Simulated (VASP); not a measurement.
# BaZrO3 (Pm-3m) in VASP: single point with PBE

Aim: the single point of BaZrO3 with PBE.

Program: VASP 6.6.1. These are calculated values, not measurements. Logs are shortened: lines on timing, memory, paths and dates and some standing lists are left out, and cuts for length are marked.

## Step 1: The cell of the first run

The structure is cubic, space group Pm-3m (No. 221). Conventional cell: a = 4.227 Å, b = 4.227 Å, c = 4.227 Å, α = 90.00°, β = 90.00°, γ = 90.00°. Within 3.9 Å of Ba (site symmetry m-3m) lie 12 O at 2.99 Å and 8 Zr at 3.66 Å. Zr (site symmetry m-3m) has 6 O at 2.11 Å within 2.8 Å. Within 2.8 Å of O (site symmetry 4/mmm) lie 2 Zr at 2.11 Å.

## Step 2: Single point, PBE

Contents of INCAR:

```
PREC     = Accurate       # precision mode
ENCUT    = 600            # plane-wave cutoff, eV
EDIFF    = 1E-6           # SCF threshold, eV
ISMEAR   = 0              # smearing method
SIGMA    = 0.02           # smearing width, eV
LREAL    = False          # projectors in reciprocal space
LASPH    = True           # aspherical terms in the spheres
NELM     = 120            # most SCF steps
ALGO     = Normal         # electronic algorithm
ISIF     = 2              # what is computed and relaxed
LWAVE    = False          # write WAVECAR
LCHARG   = False          # write CHGCAR
GGA      = PE             # functional
NBANDS   = 28             # bands
GGA_COMPAT= False
```

Contents of KPOINTS:

```
regular mesh
0
Gamma
  6 6 6
```

Contents of POSCAR:

```
BaZrO3
1.0
    4.2272125058      0.0000000000      0.0000000000
    0.0000000000      4.2272125058      0.0000000000
    0.0000000000      0.0000000000      4.2272125058
Ba Zr O
1 1 3
Direct
    0.0000000000      0.0000000000      0.0000000000
    0.5000000000      0.5000000000      0.5000000000
    0.5000000000      0.5000000000      0.0000000000
    0.0000000000      0.5000000000      0.5000000000
    0.5000000000      0.0000000000      0.5000000000
```

Potentials or basis: VASP PAW PBE potentials, release 64 (Ba_sv, Zr_sv, O).

The run is started by

```console
$ cat potpaw_PBE.64/Ba_sv/POTCAR potpaw_PBE.64/Zr_sv/POTCAR potpaw_PBE.64/O/POTCAR > POTCAR
$ mpirun -np 1 vasp_std > vasp.out
```

OUTCAR:

```text
PREC = Accurate
   ENCUT = 600
   EDIFF = 1E-6
   ISMEAR = 0
   LREAL = False
   LASPH = True
   NELM = 120
   ISIF = 2
   GGA = PE

 ion  position               nearest neighbor table
   1  0.000  0.000  0.000-   3 2.99   4 2.99   5 2.99   4 2.99   5 2.99   3 2.99   4 2.99   4 2.99
                             3 2.99   5 2.99   5 2.99   3 2.99   2 3.66   2 3.66   2 3.66   2 3.66
   2  0.500  0.500  0.500-   3 2.11   4 2.11   5 2.11   3 2.11   5 2.11   4 2.11   1 3.66   1 3.66
                             1 3.66   1 3.66   1 3.66   1 3.66   1 3.66   1 3.66
   3  0.500  0.500  0.000-   2 2.11   2 2.11   1 2.99   1 2.99   1 2.99   1 2.99
   4  0.000  0.500  0.500-   2 2.11   2 2.11   1 2.99   1 2.99   1 2.99   1 2.99
   5  0.500  0.000  0.500-   2 2.11   2 2.11   1 2.99   1 2.99   1 2.99   1 2.99

  LATTYP: Found a simple cubic cell.
 ALAT       =     4.2272125058

  Lattice vectors:

 A1 = (   4.2272125058,   0.0000000000,   0.0000000000)
 A2 = (   0.0000000000,   4.2272125058,   0.0000000000)
 A3 = (   0.0000000000,   0.0000000000,   4.2272125058)

Analysis of symmetry for initial positions (statically):
=====================================================================
 Subroutine PRICEL returns:
 Original cell was already a primitive cell.

 Routine SETGRP: Setting up the symmetry group for a
 simple cubic supercell.

 Subroutine GETGRP returns: Found 48 space group operations
 (whereof 48 operations were pure point group operations)
 out of a pool of 48 trial point group operations.

The static configuration has the point symmetry O_h .

Analysis of symmetry for dynamics (positions and initial velocities):
=====================================================================
 Subroutine PRICEL returns:
 Original cell was already a primitive cell.

 Routine SETGRP: Setting up the symmetry group for a
 simple cubic supercell.

 Subroutine GETGRP returns: Found 48 space group operations
 (whereof 48 operations were pure point group operations)
 out of a pool of 48 trial point group operations.

The dynamic configuration has the point symmetry O_h .

 Subroutine INISYM returns: Found 48 space group operations
 (whereof 48 operations are pure point group operations),
 and found     1 'primitive' translations

----------------------------------------------------------------------------------------

                                     Primitive cell

  volume of cell :      75.5374

  direct lattice vectors                    reciprocal lattice vectors
     4.227212506  0.000000000  0.000000000     0.236562510  0.000000000  0.000000000
[... 92 lines left out ...]
   NFREE  =      0    steps in history (QN), initial steepest desc. (CG)
   ISIF   =      2    stress and relaxation
   ISYM   =      2    0-nonsym 1-usesym 2-fastsym
   POTIM  = 0.5000    time-step for ionic-motion
   TEBEG  =    0.0;   TEEND  =   0.0 temperature during run
   PSTRESS=    0.0 pullay stress
   NELECT =      40.0000    total number of electrons
   NUPDOWN=      -1.0000    fix difference up-down
   EMIN   =  10.00;   EMAX   =-10.00  energy-range for DOS
   EFERMI =   0.00;   METHOD = LEGACY
   ISMEAR =     0;   SIGMA  =   0.02  broadening in eV -4-tet -1-fermi 0-gaus
   EFERMI_NEDOS =   21; number of points for ismear=-14 and -15
   IALGO  =     38    algorithm
   IMIX   =      4    mixing-type and parameters
     AMIX     =   0.40;   BMIX     =  1.00
     AMIX_MAG =   1.60;   BMIX_MAG =  1.00
  volume/ion in A,a.u.               =      15.11       101.95
  Fermi-wavevector in a.u.,A,eV,Ry     =   1.324466  2.502877 23.867471  1.754210
  Thomas-Fermi vector in A             =   2.453998
   LORBIT       =      0    0 simple, 1 ext, 2 COOP (PROOUT), +10 PAW based schemes
   GGA     = PE    functional components
   LHFCALC =     F    Hartree Fock is set to
   AEXX    =    0.0000 exact exchange contribution
   IVDW    =     0    specifies the selected vdW correction
   LEPSILON=     F    determine dielectric tensor
   LRPA    =     F    only Hartree local field effects (RPA)
 non-spin polarized calculation
 Gauss-broadening in eV      SIGMA  =   0.02
  energy-cutoff  :      600.00
  volume of cell :       75.54
 maximum number of plane-waves:      2560
 NGX is ok and might be reduce to    36
   NGX = 17   NGY = 17   NGZ = 17

 number of electron      40.0000022 magnetization

 Free energy of the ion-electron system (eV)
  ---------------------------------------------------
  ext. energy  EPLUGINS =         0.00000000
  ---------------------------------------------------
  free energy    TOTEN  =       -41.73101571 eV

  energy without entropy =      -41.73101571  energy(sigma->0) =      -41.73101571

 E-fermi :   3.7982     XC(G=0): -10.6424

 val. band max:        3.6073431945   @ k =   0.5000   0.5000   0.5000
 cond. band min:       6.7405379198   @ k =   0.0000   0.0000   0.0000
 fundamental gap:      3.1331947253
 Fermi energy:         3.7981973007

 k-point     1 :       0.0000    0.0000    0.0000
  band No.  band energies     occupation
      1     -43.5717      2.00000
      2     -21.7869      2.00000
      3     -21.6991      2.00000
      4     -21.6991      2.00000
      5     -21.6991      2.00000
      6     -12.7192      2.00000
[... 609 lines left out ...]
     27      12.5844      0.00000
     28      12.5844      0.00000

------------------------ aborting loop because EDIFF is reached ----------------------------------------

  FORCE on cell =-STRESS in cart. coord.  units (eV):
  Direction    XX          YY          ZZ          XY          YZ          ZX
  --------------------------------------------------------------------------------------
  -------------------------------------------------------------------------------------
  Total        0.3711380      0.3711380      0.3711380     -0.0000000      0.0000000      0.0000000
  in kB        7.8719766      7.8719766      7.8719766     -0.0000000      0.0000000      0.0000000
  external PRESSURE =       7.8719766 kB  Pullay stress =       0.0000000 kB

 VOLUME and BASIS-vectors are now :
 -----------------------------------------------------------------------------
  energy-cutoff  :      600.00
  volume of cell :       75.54
      direct lattice vectors                 reciprocal lattice vectors
     4.227212506  0.000000000  0.000000000     0.236562510  0.000000000  0.000000000
     0.000000000  4.227212506  0.000000000     0.000000000  0.236562510  0.000000000
     0.000000000  0.000000000  4.227212506     0.000000000  0.000000000  0.236562510

 POSITION                                       TOTAL-FORCE (eV/Angst)
 -----------------------------------------------------------------------------------
      0.00000      0.00000      0.00000         0.000000      0.000000      0.000000
      2.11361      2.11361      2.11361         0.000000      0.000000      0.000000
      2.11361      2.11361      0.00000         0.000000      0.000000      0.000000
      0.00000      2.11361      2.11361         0.000000      0.000000      0.000000
      2.11361      0.00000      2.11361         0.000000      0.000000      0.000000
 -----------------------------------------------------------------------------------
    total drift:                                0.000000      0.000000      0.000000

  FREE ENERGIE OF THE ION-ELECTRON SYSTEM (eV)
  ---------------------------------------------------
  free  energy   TOTEN  =       -41.7310157087 eV

  energy  without entropy=      -41.7310157087  energy(sigma->0) =      -41.73101571
```

It took 82 s on 1 thread of Intel Xeon 8481C, shared host; peak memory 0.23 GiB.

What came out:

```yaml
Free_energy: -41.7310 eV
Pressure: 0.8 GPa
Band_gap_on_the_k_mesh: 3.13 eV (least direct gap 3.38 eV)
```

Levels at points of the mesh, in eV from the valence-band top:
```
           k point  band 17  band 18  band 19  band 20  band 21  band 22  band 23  band 24
(0.00, 0.00, 0.00)    -0.95    -0.25    -0.25    -0.25     3.13     3.13     3.13     4.62
(0.50, 0.00, 0.00)    -1.69    -1.61    -0.49    -0.49     3.55     5.54     5.54     6.34
(0.50, 0.50, 0.00)    -0.93    -0.93    -0.85    -0.07     5.52     5.52     6.31     6.34
(0.50, 0.50, 0.50)    -2.52     0.00     0.00     0.00     5.88     5.88     5.88     6.78
```

Caveat: spin-orbit coupling is left out, which moves the levels of the heavy elements. A k mesh can miss the band edges.
